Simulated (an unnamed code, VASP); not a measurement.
Two plane-wave programs on SnO2

```
CELL_PARAMETERS angstrom
4.72072 0.00000 0.00000
0.00000 4.72072 0.00000
0.00000 0.00000 3.18876
ATOMIC_POSITIONS crystal
Sn 0.00000 0.00000 0.96049
Sn 0.50000 0.50000 0.53951
O 0.28819 0.32402 0.02299
O 0.21181 0.82402 0.47701
O 0.71181 0.67598 0.02299
O 0.78819 0.17598 0.47701
```

Change from the starting cell: mode 4 frozen in at -0.120 Å and mode 5 at -0.126 Å (largest displacements).

Alike in both runs: task single point; functional LDA; k mesh 6 × 6 × 8; occupations gaussian, width 0.05 eV; no spin polarisation.

```csv
,VASP,unnamed code
version,VASP 6.6.1,unnamed code
potentials or method,"VASP PAW LDA potentials, release 64 (Sn_d, O), cutoff 520 eV","scalar-relativistic, plane waves, PAW"
valence electrons in the cell,52,52
```

|  | VASP | unnamed code | unnamed code less VASP |
| --- | --- | --- | --- |
| gap on the k mesh at the Fermi level (eV) | 1.22 | 1.20 | -0.021 |
| least direct gap on the mesh (eV) | 1.22 | 1.20 | -0.021 |
| pressure (GPa) | 0.8 | -0.6 | -1.35 |
| traceless stress, the component that is largest in VASP (GPa) | 0.53 | 0.76 | +0.225 |
| rms of the force components (eV/Å) | 0.416 | 0.400 | -0.0168 |

LDA's correlation is that of Perdew and Zunger in VASP and of Perdew and Wang (1992) in the unnamed code. Atom by atom the forces differ by 0.027 eV/Å (rms over components).

How long it took:

|  | VASP | unnamed code |
| --- | --- | --- |
| wall time | not given | 20 s |
| run on | 1 core | 2 threads |
| processor | AMD EPYC 7R13 | Arm Neoverse N1 |
| launch command | `mpirun -np 1 vasp_std > vasp.out` | `dft run input.yaml --threads 2 --pin off --max-ram 4096MiB --backend cpu --events-out ev --progress --plain --runs-dir out` |

Each run was timed once on a shared host, so it is rough. A time includes anything else that the run computed. The unnamed code was a development build. These times show the scale of the cost.
